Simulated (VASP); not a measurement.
RbTlS, 6 atoms in the cell. It takes space group P6_3mc (No. 186, hexagonal). Conventional cell: a = 4.637 Å, b = 4.637 Å, c = 11.578 Å, α = 90.00°, β = 90.00°, γ = 120.00°. Within 4.3 Å of Rb (site symmetry 3m) lie 3 S at 3.25 Å and 6 Tl at 3.79 to 4.10 Å. Tl (site symmetry 3m) has 3 S at 2.96 Å and 3 Rb at 3.79 Å within 3.9 Å. S (site symmetry 3m) has 3 Tl at 2.96 Å and 3 Rb at 3.25 Å within 3.9 Å. The cell was generated, and may not be a known phase.

- Program: VASP 6.6.1
- Task: single point
- Functional: PBE
- Potentials or basis: VASP PAW PBE potentials, release 64 (Rb_sv, Tl_d, S)
- Cutoff: 500 eV
- k mesh: 3 × 3 × 2
- Occupations: gaussian, width 0.15 eV
- Spin: no spin polarisation
- Dipole correction: no
- Further INCAR settings: ALGO = Normal; EDIFF = 1e-06; NBANDS = 37

Potentials or basis: VASP PAW PBE potentials, release 64 (Rb_sv, Tl_d, S).

The run is started by

```bash
$ cat potpaw_PBE.64/Rb_sv/POTCAR potpaw_PBE.64/Tl_d/POTCAR potpaw_PBE.64/S/POTCAR > POTCAR
$ mpirun -np 1 vasp_std > vasp.out
```

Hardware: 1 thread of Intel Xeon 8481C, with other jobs on the host.

Estimate the wall time of this run.

It took 71 s on 1 thread of Intel Xeon 8481C (shared host), peak memory 0.33 GiB. Counts: scf iterations 17, k points 6.
